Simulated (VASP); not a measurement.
# SiGe2N4 (Pm) in VASP: a series of runs

The runs below take SiGe2N4 through single point, with PBE0, r2SCAN.

All numbers are computed with VASP 6.6.1; they aren't measurements. Logs are shortened: lines on timing, memory, paths and dates and some standing lists are left out, and cuts for length are marked.

### 1 The cell of the first run

The structure is monoclinic, space group Pm (No. 6). The conventional cell has a = 7.893 Å, b = 3.020 Å, c = 7.898 Å, α = 90.00°, β = 119.96°, γ = 90.00°. Ge (site symmetry m) has 4 N at 1.84 to 1.87 Å within 2.4 Å. Within 2.4 Å of Ge (site symmetry m) lie 4 N at 1.81 to 1.85 Å. Within 2.4 Å of Ge (site symmetry m) lie 4 N at 1.82 to 1.83 Å. Ge (site symmetry m) has 4 N at 1.81 to 1.83 Å within 2.4 Å. Within 2.3 Å of Si (site symmetry m) lie 4 N at 1.74 to 1.76 Å. Si (site symmetry m) has 4 N at 1.73 to 1.77 Å within 2.3 Å. N (site symmetry m) has 3 Ge at 1.82 to 1.84 Å within 2.4 Å. N (site symmetry m) has 2 Si at 1.73 to 1.74 Å and 1 Ge at 1.83 Å within 2.3 Å.

### 2 Single point, PBE0

POSCAR reads:

```
SiGe2N4
1.0
    7.8933402361      0.0000000000      0.0012397779
    0.0000000000      3.0197443835      0.0000000000
   -3.9455959155      0.0000000000      6.8418009599
Ge Si N
4 2 8
Direct
    0.6000601113      0.5000000000      0.8298296920
    0.2265423422      0.5000000000      0.4018463793
    0.1675180074      0.5000000000      0.7649326302
    0.4125327042      0.0000000000      0.1746148669
    0.8259407290      0.0000000000      0.2367123064
    0.7655634564      0.0000000000      0.5903264163
    0.3334958122      0.5000000000      0.6668900683
    0.6772019315      0.0000000000      0.3404503243
    0.6985672380      0.5000000000      0.6583879037
    0.6823555016      0.0000000000      0.9825700738
    0.0180365270      0.0000000000      0.7001236294
    0.9586604042      0.5000000000      0.3015817194
    0.2952570260      0.0000000000      0.3236952139
    0.3382682089      0.5000000000      0.0280387763
```

INCAR.step1 reads:

```
SYSTEM = SiGe2N4
PREC     = Accurate       ! precision mode
ENCUT    = 520            ! plane-wave cutoff, eV
EDIFF    = 1E-5           ! SCF threshold, eV
ISMEAR   = 0              ! smearing method
SIGMA    = 0.01           ! smearing width, eV
LREAL    = .FALSE.        ! projectors in reciprocal space
LASPH    = .TRUE.         ! aspherical terms in the spheres
NELM     = 80             ! most SCF steps
ALGO     = Normal         ! electronic algorithm
ISIF     = 2              ! what is computed and relaxed
LWAVE    = .TRUE.         ! write WAVECAR
LCHARG   = .FALSE.        ! write CHGCAR
GGA      = PE             ! functional
NBANDS   = 65             ! bands
KPAR     = 8
```

INCAR.step2 reads:

```
SYSTEM = SiGe2N4
PREC     = Accurate       ! precision mode
ENCUT    = 520            ! plane-wave cutoff, eV
EDIFF    = 1E-6           ! SCF threshold, eV
ISMEAR   = 0              ! smearing method
SIGMA    = 0.01           ! smearing width, eV
LREAL    = .FALSE.        ! projectors in reciprocal space
LASPH    = .TRUE.         ! aspherical terms in the spheres
NELM     = 80             ! most SCF steps
ALGO     = Normal         ! electronic algorithm
ISIF     = 2              ! what is computed and relaxed
LWAVE    = .FALSE.        ! write WAVECAR
LCHARG   = .FALSE.        ! write CHGCAR
GGA      = PE             ! functional
LHFCALC  = .TRUE.         ! exact exchange
AEXX     = 0.25           ! exact-exchange fraction
PRECFOCK = Fast         
ISTART   = 1            
NBANDS   = 65             ! bands
KPAR     = 8
```

KPOINTS reads:

```
regular mesh
0
G
  2 6 2
  0 0 0
```

Potentials or basis: VASP PAW PBE potentials, release 64 (Ge_d, Si, N).

Started as:

```console
cat potpaw_PBE.64/Ge_d/POTCAR potpaw_PBE.64/Si/POTCAR potpaw_PBE.64/N/POTCAR > POTCAR
cp INCAR.step1 INCAR
mpirun -np 8 vasp_std > vasp.out
cp INCAR.step2 INCAR
mpirun -np 8 vasp_std > vasp.out
```

OUTCAR:

```text
SYSTEM = SiGe2N4
   PREC = Accurate
   ENCUT = 520
   EDIFF = 1E-6
   ISMEAR = 0
   LREAL = .FALSE.
   LASPH = .TRUE.
   NELM = 80
   ISIF = 2
   GGA = PE
   LHFCALC = .TRUE.
   AEXX = 0.25
   PRECFOCK = Fast
   ISTART = 1

 ion  position               nearest neighbor table
   1  0.600  0.500  0.830-  10 1.84  10 1.84   7 1.84   9 1.87
   2  0.227  0.500  0.402-  13 1.81  13 1.81   7 1.82  12 1.85
   3  0.168  0.500  0.765-   7 1.82  11 1.83  11 1.83  14 1.83
   4  0.413  0.000  0.175-  14 1.81  14 1.81  13 1.83   8 1.83
   5  0.826  0.000  0.237-   8 1.74  10 1.74  12 1.76  12 1.76   6 3.06
   6  0.766  0.000  0.590-  11 1.73   8 1.73   9 1.77   9 1.77   5 3.06
   7  0.333  0.500  0.667-   3 1.82   2 1.82   1 1.84
   8  0.677  0.000  0.340-   6 1.73   5 1.74   4 1.83
   9  0.699  0.500  0.658-   6 1.77   6 1.77   1 1.87
  10  0.682  0.000  0.983-   5 1.74   1 1.84   1 1.84
  11  0.018  0.000  0.700-   6 1.73   3 1.83   3 1.83
  12  0.959  0.500  0.302-   5 1.76   5 1.76   2 1.85
  13  0.295  0.000  0.324-   2 1.81   2 1.81   4 1.83
  14  0.338  0.500  0.028-   4 1.81   4 1.81   3 1.83

  LATTYP: Found a simple monoclinic cell.
 ALAT       =     7.8933403335
 B/A-ratio  =     0.3825686282
 C/A-ratio  =     1.0005868280
 COS(beta)  =    -0.4994346735

  Lattice vectors:

 A1 = (   7.8933402361,   0.0000000000,   0.0012397779)
 A2 = (   0.0000000000,   3.0197443835,   0.0000000000)
 A3 = (  -3.9455959155,   0.0000000000,   6.8418009599)

Analysis of symmetry for initial positions (statically):
=====================================================================
 Subroutine PRICEL returns:
 Original cell was already a primitive cell.

 Routine SETGRP: Setting up the symmetry group for a
 simple monoclinic supercell.

 Subroutine GETGRP returns: Found  2 space group operations
 (whereof  2 operations were pure point group operations)
 out of a pool of  4 trial point group operations.

The static configuration has the point symmetry C_1h.

Analysis of symmetry for dynamics (positions and initial velocities):
=====================================================================
 Subroutine PRICEL returns:
 Original cell was already a primitive cell.

 Routine SETGRP: Setting up the symmetry group for a
 simple monoclinic supercell.

 Subroutine GETGRP returns: Found  2 space group operations
 (whereof  2 operations were pure point group operations)
 out of a pool of  4 trial point group operations.

The dynamic configuration has the point symmetry C_1h.

 Subroutine INISYM returns: Found  2 space group operations
 (whereof  2 operations are pure point group operations),
 and found     1 'primitive' translations

----------------------------------------------------------------------------------------

                                     Primitive cell

  volume of cell :     163.0950

  direct lattice vectors                    reciprocal lattice vectors
     7.893340236  0.000000000  0.001239778     0.126677604  0.000000000  0.073053665
     0.000000000  3.019744383  0.000000000     0.000000000  0.331153857  0.000000000
    -3.945595916  0.000000000  6.841800960    -0.000022955  0.000000000  0.146147109

  length of vectors
     7.893340333  3.019744383  7.897972367     0.146232874  0.331153857  0.146147111

  position of ions in fractional coordinates (direct lattice)
     0.600060111  0.500000000  0.829829692
     0.226542342  0.500000000  0.401846379
     0.167518007  0.500000000  0.764932630
     0.412532704  0.000000000  0.174614867
     0.825940729  0.000000000  0.236712306
     0.765563456  0.000000000  0.590326416
     0.333495812  0.500000000  0.666890068
     0.677201932  0.000000000  0.340450324
     0.698567238  0.500000000  0.658387904
     0.682355502  0.000000000  0.982570074
     0.018036527  0.000000000  0.700123629
     0.958660404  0.500000000  0.301581719
     0.295257026  0.000000000  0.323695214
     0.338268209  0.500000000  0.028038776

  ion indices of the primitive-cell ions
   primitive index   ion index
                 1           1
                 2           2
                 3           3
                 4           4
                 5           5
                 6           6
                 7           7
                 8           8
                 9           9
                10          10
                11          11
                12          12
                13          13
                14          14

----------------------------------------------------------------------------------------

 KPOINTS: regular mesh

Automatic generation of k-mesh.
 Grid dimensions read from file:
 generate k-points for:    2    6    2

 Generating k-lattice:

  Cartesian coordinates                     Fractional coordinates (reciprocal lattice)
     0.063338802  0.000000000  0.036526833     0.500000000  0.000000000 -0.000000000
     0.000000000  0.055192310  0.000000000     0.000000000  0.166666667  0.000000000
    -0.000011477  0.000000000  0.073073554     0.000000000  0.000000000  0.500000000

  Length of vectors
     0.073116437  0.055192310  0.073073555

  Shift w.r.t. Gamma in fractional coordinates (k-lattice)
     0.000000000  0.000000000  0.000000000

 Subroutine IBZKPT returns following result:
 ===========================================

 Found     16 irreducible k-points:

 Following reciprocal coordinates:
            Coordinates               Weight
  0.000000  0.000000  0.000000      1.000000
  0.500000  0.000000 -0.000000      1.000000
  0.000000  0.166667  0.000000      2.000000
  0.500000  0.166667 -0.000000      2.000000
  0.000000  0.333333  0.000000      2.000000
  0.500000  0.333333 -0.000000      2.000000
[... 8 lines left out ...]
  0.000000  0.500000  0.500000      1.000000
  0.500000  0.500000  0.500000      1.000000
   k-points           NKPTS =     16   k-points in BZ     NKDIM =     24   number of bands    NBANDS=     65
   number of dos      NEDOS =    301   number of ions     NIONS =     14
   total plane-waves  NPLWV =  86400
   dimension x,y,z NGX =    60 NGY =   24 NGZ =   60
   dimension x,y,z NGXF=   120 NGYF=   48 NGZF=  120
   ions per type =               4   2   8
   NGX,Y,Z   is equivalent  to a cutoff of  12.64, 13.21, 12.63 a.u.
   NGXF,Y,Z  is equivalent  to a cutoff of  25.27, 26.43, 25.26 a.u.
 SYSTEM =  SiGe2N4
   PREC   = accura    normal or accurate (medium, high low for compatibility)
   ISTART =      1    job   : 0-new  1-cont  2-samecut
   ICHARG =      0    charge: 1-file 2-atom 10-const
   ISPIN  =      1    spin polarized calculation?
   LNONCOLLINEAR =      F non collinear calculations
   LSORBIT =      F    spin-orbit coupling
   LASPH  =      T    aspherical Exc in radial PAW
   ENCUT  =  520.0 eV  38.22 Ry    6.18 a.u.  14.68  5.61 14.68*2*pi/ulx,y,z
   NELM   =     80;   NELMIN=  2; NELMDL=  0     # of ELM steps
   EDIFF  = 0.1E-05   stopping-criterion for ELM
   LREAL  =      F    real-space projection
   EDIFFG = 0.1E-04   stopping-criterion for IOM
   NSW    =      0    number of steps for IOM
   IBRION =     -1    ionic relax: 0-MD 1-quasi-New 2-CG
   NFREE  =      0    steps in history (QN), initial steepest desc. (CG)
   ISIF   =      2    stress and relaxation
   ISYM   =      3    0-nonsym 1-usesym 2-fastsym
   POTIM  = 0.5000    time-step for ionic-motion
   TEBEG  =    0.0;   TEEND  =   0.0 temperature during run
   PSTRESS=    0.0 pullay stress
   NELECT =     104.0000    total number of electrons
   NUPDOWN=      -1.0000    fix difference up-down
   EMIN   =  10.00;   EMAX   =-10.00  energy-range for DOS
   EFERMI =   0.00;   METHOD = LEGACY
   ISMEAR =     0;   SIGMA  =   0.01  broadening in eV -4-tet -1-fermi 0-gaus
   EFERMI_NEDOS =   21; number of points for ismear=-14 and -15
   IALGO  =     38    algorithm
   IMIX   =      1    mixing-type and parameters
     AMIX     =   0.40;   BMIX     =  1.00
     AMIX_MAG =   1.60;   BMIX_MAG =  1.00
  volume/ion in A,a.u.               =      11.65        78.62
  Fermi-wavevector in a.u.,A,eV,Ry     =   1.409091  2.662796 27.014874  1.985537
  Thomas-Fermi vector in A             =   2.531182
   LORBIT       =      0    0 simple, 1 ext, 2 COOP (PROOUT), +10 PAW based schemes
   GGA     = PE    functional components
   LHFCALC =     T    Hartree Fock is set to
   PRECFOCK=fast      Normal, Fast or Accurate (Low or Medium for compatibility)
   ENCUT4O =  -1.0   cutoff for four orbital integrals eV
   NKREDX  =     1    reduce k-point grid by
   NKREDY  =     1    reduce k-point grid by
   NKREDZ  =     1    reduce k-point grid by
   AEXX    =    0.2500 exact exchange contribution
   HFSCREEN=    0.0000 screening length (either q_TF or 0.3 A-1)
   HFSCREENC=   0.0000 screening length for correlation (either q_TF or 0.3 A-1)
   ENCUTFOCK=  -1.0 apply spherical cutoff to Coloumb kernel
   IVDW    =     0    specifies the selected vdW correction
   LEPSILON=     F    determine dielectric tensor
   LRPA    =     F    only Hartree local field effects (RPA)
 non-spin polarized calculation
 Gauss-broadening in eV      SIGMA  =   0.01
  energy-cutoff  :      520.00
  volume of cell :      163.10
 maximum number of plane-waves:      4421
 NGX is ok and might be reduce to    60
  NGX = 36; NGY = 14; NGZ = 36

 number of electron     103.9999983 magnetization

 Free energy of the ion-electron system (eV)
  ---------------------------------------------------
  ext. energy  EPLUGINS =         0.00000000
  ---------------------------------------------------
  free energy    TOTEN  =      -130.84382591 eV

  energy without entropy =     -130.84382591  energy(sigma->0) =     -130.84382591

 E-fermi :   4.4320     XC(G=0):  -8.5473

 val. band max:        4.3037972548   @ k =   0.5000   0.0000   0.5000
 cond. band min:       9.5535367036   @ k =   0.0000   0.0000   0.0000
 fundamental gap:      5.2497394487
 Fermi energy:         4.4319670158

 k-point     1 :       0.0000    0.0000    0.0000
  band No.  band energies     occupation
      1     -22.8576      2.00000
      2     -22.7862      2.00000
      3     -22.7655      2.00000
      4     -22.7380      2.00000
      5     -22.7285      2.00000
      6     -22.7007      2.00000
[... 1061 lines left out ...]
     63      13.4786      0.00000
     64      13.6492      0.00000
 [bands above 64 left out]

------------------------ aborting loop because EDIFF is reached ----------------------------------------

  FORCE on cell =-STRESS in cart. coord.  units (eV):
  Direction    XX          YY          ZZ          XY          YZ          ZX
  --------------------------------------------------------------------------------------
  -------------------------------------------------------------------------------------
  Total       -1.4572622     -1.5228938     -1.4881567      0.0000000      0.0000000      0.0003996
  in kB      -14.3155323    -14.9602701    -14.6190275      0.0000000      0.0000000      0.0039255
  external PRESSURE =     -14.6316100 kB  Pullay stress =       0.0000000 kB

 VOLUME and BASIS-vectors are now :
 -----------------------------------------------------------------------------
  energy-cutoff  :      520.00
  volume of cell :      163.10
      direct lattice vectors                 reciprocal lattice vectors
     7.893340236  0.000000000  0.001239778     0.126677604  0.000000000  0.073053665
     0.000000000  3.019744383  0.000000000     0.000000000  0.331153857  0.000000000
    -3.945595916  0.000000000  6.841800960    -0.000022955  0.000000000  0.146147109

 POSITION                                       TOTAL-FORCE (eV/Angst)
 -----------------------------------------------------------------------------------
      1.46231      1.50987      5.67827        -0.026783      0.000000      0.026375
      0.20265      1.50987      2.74963         0.023906      0.000000      0.016561
     -1.69584      1.50987      5.23372        -0.016988      0.000000     -0.010165
      2.56730      0.00000      1.19519         0.020478      0.000000     -0.006352
      5.58546      0.00000      1.62056        -0.045032      0.000000      0.010625
      3.71366      0.00000      4.03984         0.056257      0.000000     -0.037125
      0.00112      1.50987      4.56314        -0.001191      0.000000     -0.005235
      4.00211      0.00000      2.33013        -0.048719      0.000000     -0.035365
      2.91630      1.50987      4.50543        -0.017951      0.000000      0.044269
      1.50924      0.00000      6.72339         0.001881      0.000000     -0.088544
     -2.62004      0.00000      4.79013         0.076330      0.000000      0.036084
      6.37711      1.50987      2.06455         0.053243      0.000000     -0.010644
      1.05339      0.00000      2.21502        -0.043086      0.000000      0.016632
      2.55944      1.50987      0.19226        -0.032346      0.000000      0.042884
 -----------------------------------------------------------------------------------
    total drift:                               -0.000949     -0.000004      0.000436

  FREE ENERGIE OF THE ION-ELECTRON SYSTEM (eV)
  ---------------------------------------------------
  free  energy   TOTEN  =      -130.8438259086 eV

  energy  without entropy=     -130.8438259086  energy(sigma->0) =     -130.84382591
```

It took 31 min on 8 MPI ranks of Intel Xeon Platinum 8488C (Sapphire Rapids), shared host; peak memory 0.47 GiB.

Results:

| Property | Result |
| --- | --- |
| Free energy | -130.8438 eV |
| Pressure | -1.5 GPa |
| Largest force | 0.089 eV/Å |
| Band gap on the k mesh | 5.25 eV |

Forces in eV/Å, atoms in the order of the input:
```
Ge  -0.027  0.000  0.026
Ge   0.024  0.000  0.017
Ge  -0.017  0.000 -0.010
Ge   0.020  0.000 -0.006
Si  -0.045  0.000  0.011
Si   0.056  0.000 -0.037
N   -0.001  0.000 -0.005
N   -0.049  0.000 -0.035
N   -0.018  0.000  0.044
N    0.002  0.000 -0.089
N    0.076  0.000  0.036
N    0.053  0.000 -0.011
N   -0.043  0.000  0.017
N   -0.032  0.000  0.043
```

Caveat: the k points lie up to 0.46 Å⁻¹ apart; the PAW data sets were made with another functional, which shifts forces and pressure a little.

### 3 Single point, r2SCAN

POSCAR is that of step 2.

INCAR.step1 reads:

```
ALGO = Normal
EDIFF = 1E-4
ENCUT = 520
GGA = PE
ISMEAR = 0
LASPH = T
LCHARG = F
LREAL = F
LWAVE = T
NBANDS = 65
NELM = 60
PREC = Accurate
SIGMA = 0.01
```

INCAR.step2 reads:

```
ALGO = Normal
EDIFF = 1E-6
ENCUT = 520
ISIF = 2
ISMEAR = 0
ISTART = 1
LASPH = T
LCHARG = T
LELF = T
LMIXTAU = T
LREAL = F
LVHAR = T
LWAVE = F
METAGGA = R2SCAN
NBANDS = 65
NELM = 60
PREC = Accurate
SIGMA = 0.01
```

KPOINTS reads:

```
k-points
0
Gamma
  4 8 4
```

Potentials or basis: VASP PAW PBE potentials, release 64 (Ge_d, Si, N).

Started as:

```console
cat potpaw_PBE.64/Ge_d/POTCAR potpaw_PBE.64/Si/POTCAR potpaw_PBE.64/N/POTCAR > POTCAR
cp INCAR.step1 INCAR
mpirun -np 1 vasp_std > vasp.out
cp INCAR.step2 INCAR
mpirun -np 1 vasp_std > vasp.out
```

Run time: 61 min. Hardware: 1 thread of Oxide Virtual Turin-like, shared host; peak memory 0.53 GiB.

It converged, with:

```yaml
Free_energy: -153.8215 eV
Pressure: 0.4 GPa
Largest_force: 0.069 eV/Å
Band_gap_on_the_k_mesh: 3.42 eV
```

Forces on the atoms (eV/Å):
```
Ge   0.010  0.000 -0.009
Ge   0.002  0.000 -0.004
Ge  -0.002  0.000  0.003
Ge   0.009  0.000 -0.003
Si  -0.005  0.000 -0.003
Si  -0.002  0.000  0.001
N    0.001  0.000  0.004
N    0.040  0.000  0.037
N    0.041  0.000 -0.030
N    0.004  0.000  0.069
N   -0.062  0.000 -0.028
N   -0.048  0.000 -0.021
N    0.009  0.000 -0.005
N    0.003  0.000 -0.010
```

Levels at points of the mesh, in eV from the valence-band top:
```
           k point  band 48  band 49  band 50  band 51  band 52  band 53  band 54  band 55  band 56  band 57
(0.00, 0.00, 0.00)    -0.94    -0.88    -0.46    -0.39     0.00     3.42     4.41     4.63     4.72     4.92
(0.50, 0.00, 0.00)    -1.41    -1.25    -0.53    -0.31    -0.02     4.15     4.69     4.89     5.02     5.18
(0.00, 0.50, 0.00)    -1.46    -1.39    -1.36    -1.25    -1.14     4.80     4.99     5.01     5.31     6.65
(0.50, 0.50, 0.00)    -1.70    -1.36    -1.27    -0.96    -0.87     4.34     4.80     5.73     6.20     6.43
(0.00, 0.00, 0.50)    -1.29    -1.28    -0.62    -0.30    -0.01     4.38     4.72     4.73     4.96     5.09
(0.50, 0.00, 0.50)    -1.27    -1.19    -0.62    -0.33     0.00     4.09     4.60     4.75     5.02     5.37
(0.00, 0.50, 0.50)    -1.57    -1.33    -1.23    -1.09    -0.93     4.60     5.12     5.68     5.84     6.59
(0.50, 0.50, 0.50)    -1.70    -1.33    -1.26    -1.03    -0.89     4.53     5.10     5.70     5.94     6.74
```

Caveat: the PAW data sets were made with another functional, which shifts forces and pressure a little.
